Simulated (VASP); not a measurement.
Crystal: TaBeB.

```
Ta Be B
1.0
     3.24990    0.00000    0.00000
    -1.62495    2.81450    0.00000
     0.00000    0.00000    3.24610
Ta Be B
1 1 1
Direct
  0.33333 0.66667 0.00000
  0.66667 0.33333 0.53081
  0.00000 0.00000 0.50000
```

```yaml
Program: VASP 6.6.1
Task: relaxation of the atoms
Functional: LDA
Potentials_or_basis: VASP PAW LDA potentials, release 64 (Ta_pv, Be, B)
Cutoff: 520 eV
k_mesh: 6 × 6 × 6
Occupations: fermi-dirac, width 0.15 eV
Spin: no spin polarisation
```

At the start: pressure -7.3 GPa; volume 9.90 Å³/atom.

Q: How do energy, volume and symmetry change on relaxing?

A: Over 5 steps the energy falls by 16.9 meV/atom at a fixed cell; space group P3m1 (No. 156, to 0.1 Å) before, P-6m2 (No. 187, to 0.1 Å).

Step by step:
| step | energy change (eV) | largest force (eV/Å) | pressure (GPa) |
| --- | --- | --- | --- |
| 1 | 0.0000 | 1.0126 | -7.30 |
| 2 | -0.0460 | 0.2260 | -7.71 |
| 3 | -0.0461 | 0.2313 | -7.71 |
| 4 | -0.0492 | 0.1292 | -7.76 |
| 5 | -0.0506 | 0.0015 | -7.79 |

Final structure:
```
Ta Be B
1.0
     3.24990    0.00000    0.00000
    -1.62495    2.81450    0.00000
     0.00000    0.00000    3.24610
Ta Be B
1 1 1
Cartesian
  0.0000 1.8763 0.0333
  1.6250 0.9382 1.6565
  0.0000 0.0000 1.6563
```

Caveat: the k points lie up to 0.37 Å⁻¹ apart.

The LDA relaxation behind this (3 atoms in its input) needed 17 s of wall time on one MPI rank of Intel Xeon Platinum 8259CL (Skylake/Cascade Lake). The command was `mpirun -np 1 vasp_std > vasp.out`. The host was shared with other jobs.
